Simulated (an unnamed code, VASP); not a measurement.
Re in VASP and in the unnamed code

```
Re
1.0
     2.93126    0.00000    0.00000
    -1.46563    2.25116    0.00000
     0.00000    0.00000    4.47358
Re
2
Direct
  0.33333 0.66667 0.25000
  0.66667 0.33333 0.75000
```

Change from the starting cell: strain +0.0600 x Voigt [1, -1, 0, 0, 0, 0], atoms carried along.

Alike in both runs: task single point; functional LDA; k mesh 21 × 21 × 12; occupations gaussian, width 0.15 eV; no spin polarisation.

|  | VASP | unnamed code |
| --- | --- | --- |
| version | VASP 6.6.1 | unnamed code |
| potentials or method | VASP PAW LDA potentials, release 64 (Re) | scalar-relativistic, plane waves, PAW |
| plane-wave cutoff (eV) | 520 | 420 |
| valence electrons in the cell | 14 | 30 |

|  | VASP | unnamed code | unnamed code less VASP |
| --- | --- | --- | --- |
| gap on the k mesh at the Fermi level (eV) | none | none | - |
| pressure (GPa) | -6.9 | -8.0 | -1.14 |
| traceless stress, the component that is largest in VASP (GPa) | 17.68 | 17.66 | -0.023 |
| rms of the force components (eV/Å) | 0.180 | 0.182 | +0.0020 |

LDA's correlation is that of Perdew and Zunger in VASP and of Perdew and Wang (1992) in the unnamed code. Atom by atom the forces differ by 0.002 eV/Å (rms over components). A gap of «none» marks a metal or a gap that the smearing closes. VASP's potentials hold 14 valence electrons a cell and the unnamed code's 30, so a difference there can come from the potentials and not from the codes.

Spin-orbit coupling is off throughout.
